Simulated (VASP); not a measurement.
**Mg2CdO3: relaxation of cell and atoms with PBE**

Mg2CdO3:

```xyz
6
Lattice="5.0143 0.0000 0.0000 -2.5072 4.3425 0.0000 0.0000 0.0000 4.1704" Properties=species:S:1:pos:R:3 pbc="T T T"
Mg    0.0000    2.8950    0.0000
Mg    2.5072    1.4475    0.0000
Cd    0.0000    0.0000    0.0000
O     2.5072    0.0000    2.0852
O    -1.2536    2.1713    2.0852
O     1.2536    2.1713    2.0852
```

The cell was generated, and may not be a known phase.

```yaml
Program: VASP 6.6.1
Task: relaxation of cell and atoms
Functional: PBE
Potentials_or_basis: VASP PAW PBE potentials, release 64 (Mg, Cd, O)
Cutoff: 600 eV
k_mesh: 3 × 3 × 3
Occupations: gaussian, width 0.15 eV
Spin: no spin polarisation
Dipole_correction: no
Further_INCAR_settings: ALGO = Normal; EDIFF = 1e-07; IBRION = 2; EDIFFG = -0.08; NSW = 36; ISIF = 3
```

| Property | Result |
| --- | --- |
| Relaxed volume | 11.97 Å³/atom |
| Relaxed cell | a = 5.454 Å, b = 5.454 Å, c = 2.789 Å, α = 90.00°, β = 90.00°, γ = 120.00° |
| Space group after relaxing (to 0.1 Å) | P6/mmm (No. 191) |
| Pressure after relaxing | -0.3 GPa |
| Band gap on the k mesh | zero (bands 17 and 18 overlap by 0.20 eV) |

Stress tensor (GPa, compression positive):
```
-0.32  0.00  0.00
 0.00 -0.32  0.00
 0.00  0.00 -0.40
```

Final structure:
```yaml
crystal:
  lattice:
    - [5.45373, 0.00000, 0.00000]
    - [-2.72687, 4.72307, 0.00000]
    - [0.00000, 0.00000, 2.78877]
  atoms:
    - { symbol: Mg, position: [0.33333, 0.66667, 0.00000] }
    - { symbol: Mg, position: [0.66667, 0.33333, 0.00000] }
    - { symbol: Cd, position: [0.00000, 0.00000, 0.00000] }
    - { symbol: O, position: [0.50000, 0.00000, 0.50000] }
    - { symbol: O, position: [0.00000, 0.50000, 0.50000] }
    - { symbol: O, position: [0.50000, 0.50000, 0.50000] }
```

Levels at points of the mesh, in eV from the Fermi level:
```tsv
k point	band 13	band 14	band 15	band 16	band 17	band 18	band 19	band 20	band 21
(0.00, 0.00, 0.00)	-0.69	-0.33	-0.33	-0.28	-0.23	-0.23	6.38	6.38	7.58
```

Wall time 6.6 min on 1 thread of Intel Xeon 8481C, on a shared host, peak memory 0.25 GiB.

Caveat: the k points lie up to 0.75 Å⁻¹ apart in the final cell; the volume moved by over 15 % at a fixed basis, so the end points are rough; semilocal functionals underestimate gaps, and a narrow one can read as zero.
